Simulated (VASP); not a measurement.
# Ge4N3 (P6mm) in VASP: single point with PBE

Aim: the single point of Ge4N3 with PBE.

All numbers are computed with VASP 6.6.1; they aren't measurements. Logs are shortened: lines on timing, memory, paths and dates and some standing lists are left out, and cuts for length are marked.

## Step 1: The cell of the first run

It takes space group P6mm (No. 183, hexagonal). Conventional cell: a = 5.458 Å, b = 5.458 Å, c = 3.838 Å, α = 90.00°, β = 90.00°, γ = 120.00°. Within 2.5 Å of Ge (site symmetry 2mm) lie 2 N at 1.92 Å. Ge (site symmetry 6mm) has 6 N at 2.73 Å and 12 Ge at 3.32 to 3.35 Å within 3.6 Å. Within 2.5 Å of N (site symmetry 2mm) lie 2 Ge at 1.92 Å.

The cell was generated, and may not be a known phase.

## Step 2: Single point, PBE

INCAR reads:

```
SYSTEM = Ge4N3
  ALGO = Normal
  EDIFF = 1E-6
  ENCUT = 600
  GGA = PE
  GGA_COMPAT = .FALSE.
  ISIF = 2
  ISMEAR = 0
  LASPH = .TRUE.
  LCHARG = .FALSE.
  LREAL = .FALSE.
  LWAVE = .FALSE.
  NBANDS = 44
  NELM = 120
  PREC = Accurate
  SIGMA = 0.2
```

KPOINTS reads:

```
k-points
0
G
  3 3 4
  0 0 0
```

POSCAR reads:

```
Ge4N3
1.0
    5.4583596750      0.0000000028      0.0000000000
   -2.7291798399      4.7270781402      0.0000000000
    0.0000000000      0.0000000000      3.8376752290
Ge N
4 3
Direct
    0.5000000000      0.0000000000      0.6410434444
    0.0000000000      0.5000000000      0.6410434444
    0.5000000000      0.5000000000      0.6410434444
    0.0000000000      0.0000000000      0.1463131421
    0.5000000000      0.0000000000      0.1409620349
    0.0000000000      0.5000000000      0.1409620349
    0.5000000000      0.5000000000      0.1409620349
```

Potentials or basis: VASP PAW PBE potentials, release 64 (Ge_d, N).

Started as:

```bash
> cat potpaw_PBE.64/Ge_d/POTCAR potpaw_PBE.64/N/POTCAR > POTCAR
> mpirun -np 1 vasp_std > vasp.out
```

OUTCAR:

```text
SYSTEM = Ge4N3
   EDIFF = 1E-6
   ENCUT = 600
   GGA = PE
   ISIF = 2
   ISMEAR = 0
   LASPH = .TRUE.
   LREAL = .FALSE.
   NELM = 120
   PREC = Accurate

 ion  position               nearest neighbor table
   1  0.500  0.000  0.641-   5 1.92   5 1.92   3 2.73   3 2.73   2 2.73   2 2.73
   2  0.000  0.500  0.641-   6 1.92   6 1.92   3 2.73   3 2.73   1 2.73   1 2.73
   3  0.500  0.500  0.641-   7 1.92   7 1.92   2 2.73   2 2.73   1 2.73   1 2.73
   4  0.000  0.000  0.146-
   5  0.500  0.000  0.141-   1 1.92   1 1.92
   6  0.000  0.500  0.141-   2 1.92   2 1.92
   7  0.500  0.500  0.141-   3 1.92   3 1.92

  LATTYP: Found a hexagonal cell.
 ALAT       =     5.4583596750
 C/A-ratio  =     0.7030821451

  Lattice vectors:

 A1 = (   5.4583596750,   0.0000000028,   0.0000000000)
 A2 = (  -2.7291798399,   4.7270781402,   0.0000000000)
 A3 = (   0.0000000000,   0.0000000000,   3.8376752290)

Analysis of symmetry for initial positions (statically):
=====================================================================
 Subroutine PRICEL returns:
 Original cell was already a primitive cell.

 Routine SETGRP: Setting up the symmetry group for a
 hexagonal supercell.

 Subroutine GETGRP returns: Found 12 space group operations
 (whereof 12 operations were pure point group operations)
 out of a pool of 24 trial point group operations.

The static configuration has the point symmetry C_6v.

Analysis of symmetry for dynamics (positions and initial velocities):
=====================================================================
 Subroutine PRICEL returns:
 Original cell was already a primitive cell.

 Routine SETGRP: Setting up the symmetry group for a
 hexagonal supercell.

 Subroutine GETGRP returns: Found 12 space group operations
 (whereof 12 operations were pure point group operations)
 out of a pool of 24 trial point group operations.

The dynamic configuration has the point symmetry C_6v.

 Subroutine INISYM returns: Found 12 space group operations
 (whereof 12 operations are pure point group operations),
 and found     1 'primitive' translations

----------------------------------------------------------------------------------------

                                     Primitive cell

  volume of cell :      99.0201

  direct lattice vectors                    reciprocal lattice vectors
     5.458359675  0.000000003  0.000000000     0.183205223  0.105773585  0.000000000
    -2.729179840  4.727078140  0.000000000    -0.000000000  0.211547169  0.000000000
     0.000000000  0.000000000  3.837675229     0.000000000  0.000000000  0.260574421

  length of vectors
     5.458359675  5.458359675  3.837675229     0.211547169  0.211547169  0.260574421

  position of ions in fractional coordinates (direct lattice)
     0.500000000  0.000000000  0.641043444
     0.000000000  0.500000000  0.641043444
     0.500000000  0.500000000  0.641043444
     0.000000000  0.000000000  0.146313142
     0.500000000  0.000000000  0.140962035
     0.000000000  0.500000000  0.140962035
     0.500000000  0.500000000  0.140962035

  ion indices of the primitive-cell ions
   primitive index   ion index
                 1           1
                 2           2
                 3           3
                 4           4
                 5           5
                 6           6
                 7           7

----------------------------------------------------------------------------------------

 KPOINTS: k-points

Automatic generation of k-mesh.
 Grid dimensions read from file:
 generate k-points for:    3    3    4

 Generating k-lattice:

  Cartesian coordinates                     Fractional coordinates (reciprocal lattice)
     0.061068408  0.035257862  0.000000000     0.333333333  0.000000000  0.000000000
    -0.000000000  0.070515723  0.000000000    -0.000000000  0.333333333  0.000000000
     0.000000000  0.000000000  0.065143605     0.000000000  0.000000000  0.250000000

  Length of vectors
     0.070515723  0.070515723  0.065143605

  Shift w.r.t. Gamma in fractional coordinates (k-lattice)
     0.000000000  0.000000000  0.000000000

 Subroutine IBZKPT returns following result:
 ===========================================

 Found      9 irreducible k-points:

 Following reciprocal coordinates:
            Coordinates               Weight
  0.000000  0.000000  0.000000      1.000000
  0.333333 -0.000000  0.000000      6.000000
  0.333333  0.333333  0.000000      2.000000
  0.000000  0.000000  0.250000      2.000000
  0.333333 -0.000000  0.250000     12.000000
  0.333333  0.333333  0.250000      4.000000
  0.000000  0.000000  0.500000      1.000000
  0.333333 -0.000000  0.500000      6.000000
  0.333333  0.333333  0.500000      2.000000
   k-points           NKPTS =      9   k-points in BZ     NKDIM =      9   number of bands    NBANDS=     44
   number of dos      NEDOS =    301   number of ions     NIONS =      7
   total plane-waves  NPLWV =  73728
   dimension x,y,z NGX =    48 NGY =   48 NGZ =   32
   dimension x,y,z NGXF=    96 NGYF=   96 NGZF=   64
   ions per type =               4   3
   NGX,Y,Z   is equivalent  to a cutoff of  14.62, 14.62, 13.86 a.u.
   NGXF,Y,Z  is equivalent  to a cutoff of  29.24, 29.24, 27.72 a.u.
 SYSTEM =  Ge4N3
   PREC   = accura    normal or accurate (medium, high low for compatibility)
   ISTART =      0    job   : 0-new  1-cont  2-samecut
   ICHARG =      2    charge: 1-file 2-atom 10-const
   ISPIN  =      1    spin polarized calculation?
   LNONCOLLINEAR =      F non collinear calculations
   LSORBIT =      F    spin-orbit coupling
   LASPH  =      T    aspherical Exc in radial PAW
   ENCUT  =  600.0 eV  44.10 Ry    6.64 a.u.  10.90 10.90  7.66*2*pi/ulx,y,z
   NELM   =    120;   NELMIN=  2; NELMDL= -5     # of ELM steps
   EDIFF  = 0.1E-05   stopping-criterion for ELM
   LREAL  =      F    real-space projection
   EDIFFG = 0.1E-04   stopping-criterion for IOM
   NSW    =      0    number of steps for IOM
   IBRION =     -1    ionic relax: 0-MD 1-quasi-New 2-CG
   NFREE  =      0    steps in history (QN), initial steepest desc. (CG)
   ISIF   =      2    stress and relaxation
   ISYM   =      2    0-nonsym 1-usesym 2-fastsym
   POTIM  = 0.5000    time-step for ionic-motion
   TEBEG  =    0.0;   TEEND  =   0.0 temperature during run
   PSTRESS=    0.0 pullay stress
   NELECT =      71.0000    total number of electrons
   NUPDOWN=      -1.0000    fix difference up-down
   EMIN   =  10.00;   EMAX   =-10.00  energy-range for DOS
   EFERMI =   0.00;   METHOD = LEGACY
   ISMEAR =     0;   SIGMA  =   0.20  broadening in eV -4-tet -1-fermi 0-gaus
   EFERMI_NEDOS =   21; number of points for ismear=-14 and -15
   IALGO  =     38    algorithm
   IMIX   =      4    mixing-type and parameters
     AMIX     =   0.40;   BMIX     =  1.00
     AMIX_MAG =   1.60;   BMIX_MAG =  1.00
  volume/ion in A,a.u.               =      14.15        95.46
  Fermi-wavevector in a.u.,A,eV,Ry     =   1.465278  2.768973 29.212230  2.147038
  Thomas-Fermi vector in A             =   2.581154
   LORBIT       =      0    0 simple, 1 ext, 2 COOP (PROOUT), +10 PAW based schemes
   GGA     = PE    functional components
   LHFCALC =     F    Hartree Fock is set to
   AEXX    =    0.0000 exact exchange contribution
   IVDW    =     0    specifies the selected vdW correction
   LEPSILON=     F    determine dielectric tensor
   LRPA    =     F    only Hartree local field effects (RPA)
 non-spin polarized calculation
 Gauss-broadening in eV      SIGMA  =   0.20
  energy-cutoff  :      600.00
  volume of cell :       99.02
 maximum number of plane-waves:      3327
 NGX is ok and might be reduce to    48

 number of electron      71.0000016 magnetization

 Free energy of the ion-electron system (eV)
  ---------------------------------------------------
  ext. energy  EPLUGINS =         0.00000000
  ---------------------------------------------------
  free energy    TOTEN  =       -34.19712000 eV

  energy without entropy =      -34.12173807  energy(sigma->0) =      -34.15942903

 E-fermi :   5.8643     XC(G=0): -11.3304

 val. band max:        5.8639189341   @ k =   0.3333   0.3333   0.5000
 cond. band min:       5.9306566773   @ k =   0.3333  -0.0000   0.0000
 fundamental gap:      0.0667377432
 Fermi energy:         5.8643496144

 k-point     1 :       0.0000    0.0000    0.0000
  band No.  band energies     occupation
      1     -19.2875      2.00000
      2     -19.2875      2.00000
      3     -19.2841      2.00000
      4     -19.2841      2.00000
      5     -19.2798      2.00000
      6     -18.9342      2.00000
[... 36 lines left out ...]
     43      12.0243      0.00000
     44      13.8459      0.00000

 k-point     2 :       0.3333   -0.0000    0.0000
  band No.  band energies     occupation
      1     -19.2872      2.00000
      2     -19.2864      2.00000
      3     -19.2838      2.00000
      4     -19.2834      2.00000
      5     -19.2790      2.00000
      6     -18.9144      2.00000
[... 36 lines left out ...]
     43      12.1012      0.00000
     44      12.6117      0.00000

 k-point     3 :       0.3333    0.3333    0.0000
  band No.  band energies     occupation
      1     -19.2864      2.00000
      2     -19.2864      2.00000
      3     -19.2834      2.00000
      4     -19.2834      2.00000
      5     -19.2787      2.00000
      6     -18.8726      2.00000
[... 36 lines left out ...]
     43      12.2152      0.00000
     44      12.2161      0.00000

 k-point     4 :       0.0000    0.0000    0.2500
  band No.  band energies     occupation
      1     -19.2869      2.00000
      2     -19.2869      2.00000
      3     -19.2847      2.00000
      4     -19.2847      2.00000
      5     -19.2757      2.00000
      6     -18.9245      2.00000
[... 177 lines left out ...]
     43      11.7723      0.00000
     44      12.9479      0.00000

 k-point     8 :       0.3333   -0.0000    0.5000
  band No.  band energies     occupation
      1     -19.2865      2.00000
      2     -19.2865      2.00000
      3     -19.2861      2.00000
      4     -19.2856      2.00000
      5     -19.2714      2.00000
      6     -18.9013      2.00000
[... 36 lines left out ...]
     43      11.4505      0.00000
     44      11.5028      0.00000

 k-point     9 :       0.3333    0.3333    0.5000
  band No.  band energies     occupation
      1     -19.2866      2.00000
      2     -19.2866      2.00000
      3     -19.2861      2.00000
      4     -19.2861      2.00000
      5     -19.2713      2.00000
      6     -18.8722      2.00000
[... 36 lines left out ...]
     43      11.5143      0.00000
     44      11.7169      0.00000

------------------------ aborting loop because EDIFF is reached ----------------------------------------

  FORCE on cell =-STRESS in cart. coord.  units (eV):
  Direction    XX          YY          ZZ          XY          YZ          ZX
  --------------------------------------------------------------------------------------
  -------------------------------------------------------------------------------------
  Total       -0.2288180     -0.2288180     -0.3392200     -0.0000000      0.0000000      0.0000000
  in kB       -3.7023514     -3.7023514     -5.4886917     -0.0000000      0.0000000      0.0000000
  external PRESSURE =      -4.2977982 kB  Pullay stress =       0.0000000 kB

 VOLUME and BASIS-vectors are now :
 -----------------------------------------------------------------------------
  energy-cutoff  :      600.00
  volume of cell :       99.02
      direct lattice vectors                 reciprocal lattice vectors
     5.458359675  0.000000003  0.000000000     0.183205223  0.105773585  0.000000000
    -2.729179840  4.727078140  0.000000000    -0.000000000  0.211547169  0.000000000
     0.000000000  0.000000000  3.837675229     0.000000000  0.000000000  0.260574421

 POSITION                                       TOTAL-FORCE (eV/Angst)
 -----------------------------------------------------------------------------------
      2.72918      0.00000      2.46012         0.000000     -0.000000      0.004632
     -1.36459      2.36354      2.46012         0.000000     -0.000000      0.004632
      1.36459      2.36354      2.46012         0.000000     -0.000000      0.004632
      0.00000      0.00000      0.56150        -0.000000      0.000000     -0.018703
      2.72918      0.00000      0.54097         0.000000      0.000000      0.001602
     -1.36459      2.36354      0.54097        -0.000000     -0.000000      0.001602
      1.36459      2.36354      0.54097         0.000000     -0.000000      0.001602
 -----------------------------------------------------------------------------------
    total drift:                               -0.000001     -0.000001     -0.000070

  FREE ENERGIE OF THE ION-ELECTRON SYSTEM (eV)
  ---------------------------------------------------
  free  energy   TOTEN  =       -34.1971199959 eV

  energy  without entropy=      -34.1217380675  energy(sigma->0) =      -34.15942903
```

It took 59 s on 1 thread of Intel Xeon 8481C, shared host; peak memory 0.26 GiB.

What came out:

| Property | Result |
| --- | --- |
| Free energy | -34.1971 eV |
| Pressure | -0.4 GPa |
| Largest force | 0.019 eV/Å |
| Band gap on the k mesh | zero (an odd number of electrons rules out a gap without spin polarisation) |

Forces on the atoms (eV/Å):
```
Ge   0.000  0.000  0.005
Ge   0.000  0.000  0.005
Ge   0.000  0.000  0.005
Ge   0.000  0.000 -0.019
N    0.000  0.000  0.002
N    0.000  0.000  0.002
N    0.000  0.000  0.002
```

Caveat: the k points lie up to 0.44 Å⁻¹ apart, too coarse for converged energies and pressures of a metal; an odd number of electrons without spin polarisation forces a metal; a magnetic or distorted state may lie lower.

The gap in the log of VASP goes by the Fermi energy; the results here count the filled bands.